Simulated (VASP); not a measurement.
Set up this calculation in VASP 6.6.1, as the native input.

```yaml
Task: single point
Functional: PBE
Potentials_or_basis: VASP PAW PBE potentials, release 64 (Ti_sv, Al, C)
Cutoff: 520 eV
k_mesh: 12 × 12 × 6
Occupations: gaussian, width 0.1 eV
Spin: no spin polarisation
Dipole_correction: no
Further_INCAR_settings: ALGO = Normal; EDIFF = 1e-07; NBANDS = 21
```

The structure of TiAl2C2 lies in POSCAR:

```
TiAl2C2
1.0
    3.6343257709      0.0000000000      0.0000000000
   -1.8171628854      3.1474184432      0.0000000000
    0.0000000000      0.0000000000      8.1408180191
Ti Al C
1 2 2
Direct
    0.0000000000      0.0000000000      0.0000000000
    0.0000000000      0.0000000000      0.3426281476
    0.0000000000      0.0000000000      0.6573718524
    0.3333333333      0.6666666667      0.0000000000
    0.6666666667      0.3333333333      0.0000000000
```

The cell was generated, and may not be a known phase.

These files were run (other wordings do the same):

INCAR

```
PREC = Accurate
ENCUT = 520
EDIFF = 1E-7
ISMEAR = 0
SIGMA = 0.1
LREAL = False
LASPH = True
NELM = 80
ALGO = Normal
ISIF = 2
LWAVE = False
LCHARG = False
GGA = PE
NBANDS = 21
```

KPOINTS

```
Automatic mesh
0
Gamma
  12 12 6
```

Potentials or basis: VASP PAW PBE potentials, release 64 (Ti_sv, Al, C).

The run is started by

```sh
$ cat potpaw_PBE.64/Ti_sv/POTCAR potpaw_PBE.64/Al/POTCAR potpaw_PBE.64/C/POTCAR > POTCAR
$ mpirun -np 1 vasp_std > vasp.out
```

Results of the run:

* Pressure: 0.0 GPa
* Largest force: 0.004 eV/Å
* Band gap on the k mesh: zero (bands 13 and 14 overlap by 2.27 eV)

Wall time 68 s on 1 thread of Intel(R) Xeon(R) 6975P-C (Granite Rapids) (shared host), peak memory 0.31 GiB.
